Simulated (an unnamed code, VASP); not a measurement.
# Al3Cu2: VASP beside the unnamed code

Contents of INCAR:

```
SYSTEM = Al3Cu2
ALGO     = Fast           ! electronic algorithm
EDIFF    = 1E-6           ! SCF threshold, eV
ENCUT    = 520            ! plane-wave cutoff, eV
ISIF     = 2              ! what is computed and relaxed
ISMEAR   = 0              ! smearing method
LASPH    = .TRUE.         ! aspherical terms in the spheres
LCHARG   = .FALSE.        ! write CHGCAR
LREAL    = .FALSE.        ! projectors in reciprocal space
LWAVE    = .FALSE.        ! write WAVECAR
NBANDS   = 24             ! bands
NELM     = 60             ! most SCF steps
PREC     = Accurate       ! precision mode
SIGMA    = 0.15           ! smearing width, eV
```

KPOINTS

```
k-points
0
G
  12 12 8
  0 0 0
```

The input POSCAR:

```
Al3Cu2
1.0
    4.0084666631      0.0000000000      0.0000000000
   -2.0042333315      3.4714339605      0.0000000000
    0.0000000000      0.0000000000      5.0464530283
Al Cu
3 2
Direct
    0.0000000000      0.0000000000      0.0000000000
    0.3333333333      0.6666666667      0.3508928116
    0.6666666667      0.3333333333      0.6491071884
    0.3333333333      0.6666666667      0.8415870660
    0.6666666667      0.3333333333      0.1584129340
```

Input for the unnamed code:

```yaml
crystal:
  lattice:
    - [4.0084666631, 0.0, 0.0]
    - [-2.0042333315, 3.4714339605, 0.0]
    - [0.0, 0.0, 5.0464530283]
  atoms:
    - { symbol: Al, position: [0.0, 0.0, 0.0] }
    - { symbol: Al, position: [0.3333333333, 0.6666666667, 0.3508928116] }
    - { symbol: Al, position: [0.6666666667, 0.3333333333, 0.6491071884] }
    - { symbol: Cu, position: [0.3333333333, 0.6666666667, 0.841587066] }
    - { symbol: Cu, position: [0.6666666667, 0.3333333333, 0.158412934] }
basis:
  ecutwfc: 520.0
kpoints:
  mp_grid: { grid: [12, 12, 8] }
hamiltonian:
  xc: lda
  pseudopotentials: { kind: paw, paw: { folder: soft_1 } }
scf:
  occupations: { method: gaussian, width: 0.15 }
output:
  forces: true
  stress: true
  eigenvalues: true
  write_density: true
  write_potential: true
  elf: true
  volumetric_format: npy
```

Change from the starting cell: mode 4 frozen in at +0.000 Å, strain +e along z and -e/2 along x and y +0.0233.

Alike in both runs: task single point; functional LDA; k mesh 12 × 12 × 8; occupations gaussian, width 0.15 eV; no spin polarisation.

```csv
,VASP,unnamed code
version,VASP 6.6.1,unnamed code
potentials or method,"VASP PAW LDA potentials, release 64 (Al, Cu)","scalar-relativistic, plane waves, PAW"
plane-wave cutoff (eV),520,520
valence electrons in the cell,31,47
```

|  | VASP | unnamed code | unnamed code less VASP |
| --- | --- | --- | --- |
| gap on the k mesh at the Fermi level (eV) | none | none | - |
| pressure (GPa) | 0.9 | 0.3 | -0.60 |
| traceless stress, the component that is largest in VASP (GPa) | -4.35 | -4.37 | -0.024 |
| rms of the force components (eV/Å) | 0.039 | 0.040 | +0.0011 |

The unnamed code warns that its potentials were made for another functional, while VASP's fit it. LDA's correlation is that of Perdew and Zunger in VASP and of Perdew and Wang (1992) in the unnamed code. Atom by atom the forces differ by 0.003 eV/Å (rms over components). A gap of «none» marks a metal or a gap that the smearing closes. VASP's potentials hold 31 valence electrons a cell and the unnamed code's 47, so a difference there can come from the potentials and not from the codes.

How long it took:

|  | VASP | unnamed code |
| --- | --- | --- |
| wall time | not given | 6.2 s |
| run on | 1 core | 4 threads |
| processor | Intel Xeon 6975P-C (Granite Rapids) | AMD EPYC 7R43 (Zen 3) |
| launch command | `mpirun -np 1 vasp_std > vasp.out` | `dft run input.yaml --threads 4 --pin off --max-ram 8192MiB --backend cpu --events-out ev --progress --plain --runs-dir out` |

Each run was timed once on a shared host, so it is rough. A time includes anything else that the run computed. The unnamed code was a development build.
